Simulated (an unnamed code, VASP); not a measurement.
MoS2 in VASP and in the unnamed code

File INCAR:

```
SYSTEM = MoS2
PREC = Accurate
ENCUT = 400
EDIFF = 1E-6
ISMEAR = 0
SIGMA = 0.04
LREAL = .FALSE.
LASPH = .TRUE.
NELM = 120
ALGO = Normal
ISIF = 2
LWAVE = .FALSE.
LCHARG = .FALSE.
LDIPOL = .TRUE.
IDIPOL = 3
DIPOL = 0.5 0.5 0.378
GGA = PS
IVDW = 12
NBANDS = 20
GGA_COMPAT = .FALSE.
NELMDL = -8
```

Contents of KPOINTS:

```
regular mesh
0
G
  12 12 1
  0 0 0
```

POSCAR

```
MoS2
1.0
    3.1167683196      0.0000000000      0.0000000000
   -1.5583841598      2.6992005425      0.0000000000
    0.0000000000      0.0000000000     24.5200000000
S Mo
2 1
Direct
    0.6666666667      0.3333333333      0.3141545086
    0.6666666667      0.3333333333      0.4414971914
    0.3333333333      0.6666666667      0.3779536475
```

Input for the unnamed code:

```yaml
crystal:
  lattice:
    - [3.1167683196, 0.0, 0.0]
    - [-1.5583841598, 2.6992005425, 0.0]
    - [0.0, 0.0, 24.52]
  atoms:
    - { symbol: S, position: [0.6666666667, 0.3333333333, 0.3141545086] }
    - { symbol: Mo, position: [0.3333333333, 0.6666666667, 0.3779536475] }
    - { symbol: S, position: [0.6666666667, 0.3333333333, 0.4414971914] }
basis:
  ecutwfc: 420
kpoints:
  mp_grid: { grid: [12, 12, 1] }
hamiltonian:
  xc: pbesol
  dispersion: d3bj
scf:
  occupations: { method: gaussian, width: 0.04 }
  n_extra_bands: 7
  max_iter: 160
output:
  forces: true
  eigenvalues: true
  write_density: true
  write_potential: true
  elf: true
  volumetric_format: npy
efield:
  axis: 3
  dipole_correction: true
```

Alike in both runs: task single point; functional PBEsol; dispersion D3(BJ); k mesh 12 × 12 × 1; occupations gaussian, width 0.04 eV; no spin polarisation.

```csv
,VASP,unnamed code
version,VASP 6.6.1,unnamed code
potentials or method,"VASP PAW PBE potentials, release 64 (S, Mo_sv), cutoff 400 eV","scalar-relativistic, plane waves, PAW"
valence electrons in the cell,26,26
```

The unnamed code gave:

| Quantity | Value |
| --- | --- |
| gap on the k mesh at the Fermi level (eV) | 1.89 |
| least direct gap on the mesh (eV) | 1.89 |
| rms of the force components (eV/Å) | 0.049 |

Problem. What did VASP give for the same quantities?

Solution. gap on the k mesh at the Fermi level (eV): 1.90; least direct gap on the mesh (eV): 1.90; rms of the force components (eV/Å): 0.050.

VASP's potentials were made for PBE, not for PBEsol.

Run times:

- unnamed code: 4.6 s of wall time on 2 threads of an AMD EPYC 7R43 (Zen 3), started by `dft run input.yaml --threads 2 --pin off --max-ram 5120MiB --backend cpu --events-out ev --progress --plain --runs-dir out`.

Each time is that of a single run on a host shared with other jobs, which can slow it. A time includes anything else that the run computed. The unnamed code was a development build. These times show the scale of the cost.
